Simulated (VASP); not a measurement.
Wanted: the native input for a VASP 6.6.1 run.

```
Task                   : single point
Functional             : LDA
Potentials or basis    : VASP PAW LDA potentials, release 64 (Mn_pv, O)
Cutoff                 : 520 eV
k mesh                 : 4 × 4 × 7
Occupations            : gaussian, width 0.05 eV
Spin                   : no spin polarisation
Hubbard terms          : Mn d U = 4.0 eV
Dipole correction      : no
Further INCAR settings : ALGO = Normal; EDIFF = 1e-07; NBANDS = 34
```

The structure of MnO2 lies in POSCAR:

```
MnO2
1.0
    4.3959987700      0.0000000000      0.0000000000
    0.0000000000      4.3959987700      0.0000000000
    0.0000000000      0.0000000000      2.8709991900
Mn O
2 4
Direct
    0.0000000000      0.0000000000      0.0000000000
    0.5000000000      0.5000000000      0.5000000000
    0.3020000000      0.3020000000      0.0000000000
    0.1980000000      0.8020000000      0.5000000000
    0.6980000000      0.6980000000      0.0000000000
    0.8020000000      0.1980000000      0.5000000000
```

These files were run (other wordings do the same):

INCAR

```
SYSTEM = MnO2
PREC     = Accurate       ! precision mode
ENCUT    = 520            ! plane-wave cutoff, eV
EDIFF    = 1E-7           ! SCF threshold, eV
ISMEAR   = 0              ! smearing method
SIGMA    = 0.05           ! smearing width, eV
LREAL    = .FALSE.        ! projectors in reciprocal space
LASPH    = .TRUE.         ! aspherical terms in the spheres
NELM     = 150            ! most SCF steps
ALGO     = Normal         ! electronic algorithm
ISIF     = 2              ! what is computed and relaxed
LWAVE    = .FALSE.        ! write WAVECAR
LCHARG   = .FALSE.        ! write CHGCAR
LMAXMIX  = 4              ! l up to which the mixer works
LDAU     = .TRUE.         ! DFT+U
LDAUTYPE = 2            
LDAUL    = 2 -1           ! shell
LDAUU    = 4 0            ! U, eV
LDAUJ    = 0 0          
LDAUPRINT= 1            
NBANDS   = 34             ! bands
```

KPOINTS

```
regular mesh
0
G
  4 4 7
  0 0 0
```

Potentials or basis: VASP PAW LDA potentials, release 64 (Mn_pv, O).

The run is started by

```bash
$ cat potpaw_LDA.64/Mn_pv/POTCAR potpaw_LDA.64/O/POTCAR > POTCAR
$ mpirun -np 1 vasp_std > vasp.out
```

Results of the run:

| Item | Value |
| --- | --- |
| Pressure | -18.4 GPa |
| Largest force | 0.254 eV/Å |
| Band gap on the k mesh | zero (band 25 reaches 5.17 eV, above the bottom of band 26 at 4.31 eV) |

Caveat: the run has no spin polarisation; U without spin polarisation on a metal has little footing.

Run time: 26 s on 1 thread of Intel(R) Xeon(R) 6975P-C (Granite Rapids) (shared host), peak memory 0.17 GiB.
